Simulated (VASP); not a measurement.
# RhS2 in VASP: notebook, part 2 of 2

VASP 6.6.1.

## (3) Single point, PBE

This run uses another cell than the first one.

File INCAR:

```
PREC     = Accurate       # precision mode
ENCUT    = 400            # plane-wave cutoff, eV
EDIFF    = 1E-6           # SCF threshold, eV
ISMEAR   = 0              # smearing method
SIGMA    = 0.1            # smearing width, eV
LREAL    = F              # projectors in reciprocal space
LASPH    = T              # aspherical terms in the spheres
NELM     = 120            # most SCF steps
ALGO     = Normal         # electronic algorithm
ISIF     = 2              # what is computed and relaxed
LWAVE    = F              # write WAVECAR
LCHARG   = F              # write CHGCAR
LDIPOL   = T            
IDIPOL   = 3            
DIPOL    = 0.5 0.5 0.273
GGA      = PE             # functional
NBANDS   = 20             # bands
GGA_COMPAT= F            
NELMDL   = -8
```

File KPOINTS:

```
Automatic mesh
0
Gamma
  18 18 1
```

File POSCAR:

```
RhS2
1.0
    2.7286516904     -0.0000002437      0.0000000000
   -1.3643256342      2.3630818038      0.0000000000
    0.0000000000      0.0000000000     32.9141850002
Rh S
1 2
Direct
    0.0000000000      0.0000000000      0.2734383367
    0.0000000000      0.0000000000      0.3421476243
    0.0000000000      0.0000000000      0.2047290491
```

Potentials or basis: VASP PAW PBE potentials, release 64 (Rh_pv, S).

Started as:

```console
cat potpaw_PBE.64/Rh_pv/POTCAR potpaw_PBE.64/S/POTCAR > POTCAR
mpirun -np 1 vasp_std > vasp.out
```

OUTCAR:

```text
PREC = Accurate
   ENCUT = 400
   EDIFF = 1E-6
   ISMEAR = 0
   LREAL = F
   LASPH = T
   NELM = 120
   ISIF = 2
   GGA = PE
   NELMDL = -8

 ion  position               nearest neighbor table
   1  0.000  0.000  0.273-   2 2.26   3 2.26
   2  0.000  0.000  0.342-   1 2.26
   3  0.000  0.000  0.205-   1 2.26

  LATTYP: Found a hexagonal cell.
 ALAT       =     2.7286516904
 C/A-ratio  =    12.0624354937

  Lattice vectors:

 A1 = (   2.7286516904,  -0.0000002437,   0.0000000000)
 A2 = (  -1.3643256342,   2.3630818038,   0.0000000000)
 A3 = (   0.0000000000,   0.0000000000,  32.9141850002)

Analysis of symmetry for initial positions (statically):
=====================================================================
 Subroutine PRICEL returns:
 Original cell was already a primitive cell.

 Routine SETGRP: Setting up the symmetry group for a
 hexagonal supercell.

 Subroutine GETGRP returns: Found 24 space group operations
 (whereof 12 operations were pure point group operations)
 out of a pool of 24 trial point group operations.

The static configuration has the point symmetry C_6v.
 The point group associated with its full space group is D_6h.

Analysis of symmetry for dynamics (positions and initial velocities):
=====================================================================
 Subroutine PRICEL returns:
 Original cell was already a primitive cell.

 Routine SETGRP: Setting up the symmetry group for a
 hexagonal supercell.

 Subroutine GETGRP returns: Found 24 space group operations
 (whereof 12 operations were pure point group operations)
 out of a pool of 24 trial point group operations.

The dynamic configuration has the point symmetry C_6v.
 The point group associated with its full space group is D_6h.

 Subroutine INISYM returns: Found 24 space group operations
 (whereof 12 operations are pure point group operations),
 and found     1 'primitive' translations
[... 120 lines left out ...]
  Thomas-Fermi vector in A             =   1.934863
   LORBIT       =      0    0 simple, 1 ext, 2 COOP (PROOUT), +10 PAW based schemes
   GGA     = PE    functional components
   LHFCALC =     F    Hartree Fock is set to
   AEXX    =    0.0000 exact exchange contribution
   IVDW    =     0    specifies the selected vdW correction
   LEPSILON=     F    determine dielectric tensor
   LRPA    =     F    only Hartree local field effects (RPA)
 non-spin polarized calculation
 Gauss-broadening in eV      SIGMA  =   0.10
  energy-cutoff  :      400.00
  volume of cell :      212.23
 maximum number of plane-waves:      3935
 NGX is ok and might be reduce to    18

 dipolmoment           0.000000      0.000000      0.000541 electrons x Angstroem

 number of electron      27.0000000 magnetization

 dipolmoment           0.000000      0.000000     -0.000004 electrons x Angstroem

 Free energy of the ion-electron system (eV)
  ---------------------------------------------------
  ext. energy  EPLUGINS =         0.00000000
  ---------------------------------------------------
  free energy    TOTEN  =       -14.77157661 eV

  energy without entropy =      -14.75943151  energy(sigma->0) =      -14.76550406

 E-fermi :  -2.2639     XC(G=0):  -2.9853

 val. band max:       -2.2696176801   @ k =   0.4444   0.1111   0.0000
 cond. band min:      -2.2250595597   @ k =   0.2222   0.1111   0.0000
 fundamental gap:      0.0445581204
 Fermi energy:        -2.2638749513

 k-point     1 :       0.0000    0.0000    0.0000
  band No.  band energies     occupation
      1     -48.8167      2.00000
      2     -48.3318      2.00000
      3     -48.3318      2.00000
      4     -17.8844      2.00000
      5     -17.5873      2.00000
      6      -8.6285      2.00000
[... 541 lines left out ...]
     19       6.0005      0.00000
     20       7.2033      0.00000

 [... further k-points ...]

------------------------ aborting loop because EDIFF is reached ----------------------------------------

 vacuum level on the upper side and lower side of the slab       (xc-potential included)        -0.136        -0.140

  FORCE on cell =-STRESS in cart. coord.  units (eV):
  Direction    XX          YY          ZZ          XY          YZ          ZX
  --------------------------------------------------------------------------------------
  -------------------------------------------------------------------------------------
  Total       -0.1500288     -0.1500288     -0.2277924      0.0000000     -0.0000000      0.0000000
  in kB       -1.1325969     -1.1325969     -1.7196491      0.0000000     -0.0000000      0.0000000
  external PRESSURE =      -1.3282809 kB  Pullay stress =       0.0000000 kB

 VOLUME and BASIS-vectors are now :
 -----------------------------------------------------------------------------
  energy-cutoff  :      400.00
  volume of cell :      212.23
      direct lattice vectors                 reciprocal lattice vectors
     2.728651690 -0.000000244  0.000000000     0.366481385  0.211588083  0.000000000
    -1.364325634  2.363081804  0.000000000     0.000000038  0.423176231  0.000000000
     0.000000000  0.000000000 32.914185000     0.000000000  0.000000000  0.030382037

 POSITION                                       TOTAL-FORCE (eV/Angst)
 -----------------------------------------------------------------------------------
      0.00000      0.00000      9.00000        -0.000000      0.000000      0.000000
      0.00000      0.00000     11.26151         0.000000      0.000000     -0.019412
      0.00000      0.00000      6.73849        -0.000000     -0.000000      0.019412
 -----------------------------------------------------------------------------------
    total drift:                               -0.000000     -0.000000     -0.000141

  FREE ENERGIE OF THE ION-ELECTRON SYSTEM (eV)
  ---------------------------------------------------
  free  energy   TOTEN  =       -14.7715766106 eV

  energy  without entropy=      -14.7594315057  energy(sigma->0) =      -14.76550406

 vacuum level on the upper side and lower side of the slab         2.876         2.872
```

stdout:

```text
POSCAR found type information on POSCAR RhS
 POSCAR found :  2 types and       3 ions
 scaLAPACK will be used
 LDA part: xc-table for (Slater+PW92), standard interpolation
 POSCAR, INCAR and KPOINTS ok, starting setup
 FFT: planning ... GRIDC
 FFT: planning ... GRID_SOFT
 FFT: planning ... GRID
 WAVECAR not read
 entering main loop
```

It took 3.3 min on 1 thread of Intel Xeon 8481C, shared host; peak memory 0.3 GiB.

Results:

| Quantity | Value |
| --- | --- |
| Free energy | -14.7716 eV |
| Largest force | 0.019 eV/Å |
| Band gap on the k mesh | zero (an odd number of electrons rules out a gap without spin polarisation) |

Forces on the atoms (eV/Å):
```
Rh   0.000  0.000  0.000
S    0.000  0.000 -0.019
S    0.000  0.000  0.019
```

Caveat: an odd number of electrons without spin polarisation forces a metal; a magnetic or distorted state may lie lower.

The gap in the log of VASP goes by the Fermi energy; the results here count the filled bands.